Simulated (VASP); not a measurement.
Wanted: the native input for a VASP 6.6.1 run.

- Task: relaxation of cell and atoms
- Functional: PBE
- Potentials or basis: VASP PAW PBE potentials, release 64 (Ge_d, Sn_d)
- Cutoff: 600 eV
- k mesh: 6 × 6 × 2
- Occupations: fermi-dirac, width 0.02 eV
- Spin: no spin polarisation
- Dipole correction: no
- Further INCAR settings: ALGO = Normal; EDIFF = 1e-07; IBRION = 2; EDIFFG = -0.005; NSW = 80; ISIF = 3

The structure of Sn2Ge lies in POSCAR:

```
Sn2Ge
1.0
    4.3328751895      0.0000000000      0.0000000000
   -2.1664375947      3.7523799855      0.0000000000
    0.0000000000      0.0000000000     10.6133333333
Ge Sn
2 4
Direct
    0.0000000000      0.0000000000      0.8750000000
    0.0000000000      0.0000000000      0.1250000000
    0.6666666667      0.3333333333      0.5416666667
    0.3333333333      0.6666666667      0.2083333333
    0.6666666667      0.3333333333      0.7916666667
    0.3333333333      0.6666666667      0.4583333333
```

One way to write it, as run:

INCAR

```
PREC = Accurate ; ENCUT = 600
EDIFF = 1E-7 ; ISMEAR = -1
SIGMA = 0.02 ; LREAL = F
LASPH = T ; NELM = 60
ALGO = Normal ; ISIF = 3
LWAVE = F ; LCHARG = F
GGA = PE ; IBRION = 2
NSW = 80 ; EDIFFG = -0.005
```

KPOINTS

```
regular mesh
0
Gamma
  6 6 2
```

Potentials or basis: VASP PAW PBE potentials, release 64 (Ge_d, Sn_d).

The run is started by

```sh
$ cat potpaw_PBE.64/Ge_d/POTCAR potpaw_PBE.64/Sn_d/POTCAR > POTCAR
$ mpirun -np 1 vasp_std > vasp.out
```

It gave:

```
Relaxed volume                        : 32.31 Å³/atom
Relaxed cell                          : a = 4.510 Å, b = 4.510 Å, c = 11.006 Å, α = 90.00°, β = 90.00°, γ = 120.00°
Space group after relaxing (to 0.1 Å) : P-3m1 (No. 164)
Energy gained by relaxing             : 132.9 meV/atom
Ionic steps                           : 18
Pressure after relaxing               : 0.0 GPa
Largest force after relaxing          : 0.004 eV/Å
Band gap on the k mesh                : zero (bands 42 and 43 overlap by 0.17 eV)
```

Caveat: semilocal functionals underestimate gaps, and a narrow one can read as zero; spin-orbit coupling is left out, which moves the levels of the heavy elements.

Run time: 24 min on 1 thread of AMD EPYC 9R45 96-Core Processor (Zen 5), with other jobs on the host, peak memory 0.38 GiB.
